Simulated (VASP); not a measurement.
YN: single point with PBE

The system is YN.

```
Y N
1.0
     3.28640    0.00000    0.00000
    -1.64320    2.84611    0.00000
     0.00000    0.00000    2.99040
Y N
1 1
Direct
  0.66667 0.33333 0.00000
  0.33333 0.66667 0.50000
```

```
Program                : VASP 6.6.1
Task                   : single point
Functional             : PBE
Potentials or basis    : VASP PAW PBE potentials, release 64 (Y_sv, N)
Cutoff                 : 600 eV
k mesh                 : 9 × 9 × 9
Occupations            : fermi-dirac, width 0.05 eV
Spin                   : no spin polarisation
Dipole correction      : no
Further INCAR settings : ALGO = Normal; EDIFF = 1e-06; NBANDS = 15
```

```
Pressure               : 9.7 GPa
Band gap on the k mesh : 0.15 eV
```

Stress tensor (GPa, compression positive):
```
 9.01  0.00  0.00
 0.00  9.01  0.00
 0.00  0.00 10.98
```

Levels at points of the mesh, in eV from the valence-band top:
```tsv
k point	band 5	band 6	band 7	band 8	band 9	band 10	band 11	band 12
(0.00, 0.00, 0.00)	-13.42	-1.73	-1.73	-0.05	0.20	3.47	6.17	6.17
```

Wall time 79 s on 1 thread of Intel Xeon 8259CL, on a shared host, peak memory 0.22 GiB.

Caveat: the cell stands under pressure; an odd mesh through Γ misses points on the zone boundary, where band edges can lie.
